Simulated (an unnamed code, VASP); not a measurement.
# MgW in VASP and in the unnamed code

```
Mg W
1.0
     4.85392    0.00000    0.01514
     0.00000    3.15289    0.00000
    -0.01348    0.00000    4.48615
Mg W
2 2
Direct
  0.50000 0.25039 0.75000
  0.50000 0.74961 0.25000
  0.00000 0.74843 0.75000
  0.00000 0.25157 0.25000
```

Alike in both runs: functional PBE; k mesh 4 × 4 × 4; occupations gaussian, width 0.1 eV; no spin polarisation.

The unnamed code relaxed the structure, and its values are those at the end. VASP's run is a single point on that final structure, the one shown.

```csv
,VASP,unnamed code
version,VASP 6.6.1,unnamed code
potentials or method,"VASP PAW PBE potentials, release 64 (Mg, W_sv)","scalar-relativistic, plane waves, PAW"
plane-wave cutoff (eV),520,420
valence electrons in the cell,32,48
```

```csv
,VASP,unnamed code,unnamed code less VASP
gap on the k mesh at the Fermi level (eV),none,none,-
pressure (GPa),0.1,0.1,-0.03
rms of the force components (eV/Å),0.010,0.009,-0.0006
```

A gap of «none» marks a metal or a gap that the smearing closes. With one functional, cell and mesh, what is left measures potentials, basis and numerics. VASP's potentials hold 32 valence electrons a cell and the unnamed code's 48, so a difference there can come from the potentials and not from the codes.

The k mesh is coarse, so the values compare programs but aren't converged. Neither program's run includes spin-orbit coupling.

Cost of the runs:

|  | VASP | unnamed code |
| --- | --- | --- |
| wall time | not given | 105 s |
| run on | 1 core | 1 thread |
| processor | Intel Xeon Platinum 8259CL (Skylake/Cascade Lake) | Arm Neoverse V2 |
| launch command | `mpirun -np 1 vasp_std > vasp.out` | `dft run input.yaml --threads 1 --pin off --max-ram 2560MiB --backend cpu --events-out ev --progress --plain --runs-dir out` |

Each run was timed once on a shared host, so it is rough. The unnamed code's time covers its whole relaxation, of 20 steps. The unnamed code was a development build. These times show the scale of the cost.
